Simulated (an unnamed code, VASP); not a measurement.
# Two plane-wave programs on Zr3Cd2

```
CELL_PARAMETERS angstrom
5.21179 0.00000 0.00000
0.00000 5.59457 0.00000
-0.08394 0.00000 5.59603
ATOMIC_POSITIONS crystal
Zr 0.00000 0.00000 0.50000
Zr 0.00000 0.50000 0.00000
Zr 0.00000 0.00000 0.00000
Cd 0.50000 0.50000 0.50000
Cd 0.00000 0.50000 0.50000
```

Change from the starting cell: shear of c along a, cell held, atoms relaxed: -1.5 %.

Alike in both runs: task single point; functional PBE; k mesh 8 × 6 × 6; occupations gaussian, width 0.1 eV; no spin polarisation.

|  | VASP | unnamed code |
| --- | --- | --- |
| version | VASP 6.6.1 | unnamed code |
| potentials or method | VASP PAW PBE potentials, release 64 (Zr_sv, Cd) | scalar-relativistic, plane waves, PAW |
| plane-wave cutoff (eV) | 520 | 420 |
| valence electrons in the cell | 60 | 76 |

VASP gave:

```
gap on the k mesh at the Fermi level (eV)                     : none
pressure (GPa)                                                : 0.2
traceless stress, the component that is largest in VASP (GPa) : -0.14
```

**Question.** Which values does the unnamed code return?

**Answer.** gap on the k mesh at the Fermi level (eV): none; pressure (GPa): 0.0; traceless stress, the component that is largest in VASP (GPa): -0.14.

A gap of «none» marks a metal or a gap that the smearing closes. VASP's potentials hold 60 valence electrons a cell and the unnamed code's 76, so a difference there can come from the potentials and not from the codes.
